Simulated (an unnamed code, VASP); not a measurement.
## ZrS in VASP and in the unnamed code

```xyz
2
Lattice="0.0000 2.5598 2.5598 2.5598 0.0000 2.5598 2.5598 2.5598 0.0000" Properties=species:S:1:pos:R:3 pbc="T T T"
Zr    0.0000    0.0000    0.0000
S     2.5598    2.5598    2.5598
```

Alike in both runs: functional r2SCAN; k mesh 11 × 11 × 11; occupations fermi-dirac, width 0.1 eV; no spin polarisation.

The unnamed code relaxed the structure, and its values are those at the end. VASP's run is a single point on that final structure, the one shown.

|  | VASP | unnamed code |
| --- | --- | --- |
| version | VASP 6.6.1 | unnamed code |
| potentials or method | VASP PAW PBE potentials, release 64 (Zr_sv, S), cutoff 520 eV | PAW plane waves |
| valence electrons in the cell | 18 | 18 |

|  | VASP | unnamed code | unnamed code less VASP |
| --- | --- | --- | --- |
| pressure (GPa) | 9.9 | 10.0 | +0.07 |

VASP's potentials were made for PBE, not for r2SCAN. The unnamed code's warnings: stress scf threshold loose.

Cost of the runs:

- unnamed code: 6.1 s of wall time on 2 threads of an Arm Neoverse V1, started by `dft run input.yaml --threads 2 --pin off --max-ram 5632MiB --backend cpu --events-out ev --progress --plain --runs-dir out`.

Each time is that of a single run on a host shared with other jobs, which can slow it. The unnamed code's time covers its whole relaxation. The unnamed code was a development build.
